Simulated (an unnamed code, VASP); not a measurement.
HgTe: VASP beside the unnamed code

```
Hg Te
1.0
     4.51291    0.00000    0.00000
    -2.25646    3.90830    0.00000
     0.00000    0.00000   10.15632
Hg Te
3 3
Direct
  0.35569 0.35569 0.00000
  0.00000 0.64431 0.66667
  0.64431 0.00000 0.33333
  0.45872 0.45872 0.50000
  0.00000 0.54128 0.16667
  0.54128 0.00000 0.83333
```

Alike in both runs: functional PBEsol; k mesh 12 × 12 × 4; occupations gaussian, width 0.02 eV; no spin polarisation.

The unnamed code relaxed the structure, and its values are those at the end. VASP's run is a single point on that final structure, the one shown.

|  | VASP | unnamed code |
| --- | --- | --- |
| version | VASP 6.6.1 | unnamed code |
| potentials or method | VASP PAW PBE potentials, release 64 (Hg, Te), cutoff 520 eV | scalar-relativistic, plane waves, PAW |
| valence electrons in the cell | 54 | 108 |

|  | VASP | unnamed code | unnamed code less VASP |
| --- | --- | --- | --- |
| gap on the k mesh at the Fermi level (eV) | 0.34 | 0.35 | +0.015 |
| least direct gap on the mesh (eV) | 0.56 | 0.57 | +0.017 |
| pressure (GPa) | 0.2 | 0.0 | -0.19 |
| rms of the force components (eV/Å) | 0.014 | 0.001 | -0.0125 |

VASP's potentials were made for PBE, not for PBEsol. The functional is the same, so the differences come from potentials, cutoffs and numerics. VASP's potentials hold 54 valence electrons a cell and the unnamed code's 108, so a difference there can come from the potentials and not from the codes.

Neither program's run includes spin-orbit coupling.

Time and hardware:

|  | VASP | unnamed code |
| --- | --- | --- |
| wall time | not given | 171 s |
| run on | 1 core | 1 thread |
| processor | Intel Xeon 6975P-C | Arm Neoverse V1 |
| launch command | `mpirun -np 1 vasp_std > vasp.out` | `dft run input.yaml --threads 1 --pin off --max-ram 2560MiB --backend cpu --events-out ev --progress --plain --runs-dir out` |

Each time is that of a single run on a host shared with other jobs, which can slow it. The unnamed code's time covers its whole relaxation, of 2 steps. The unnamed code was a development build.
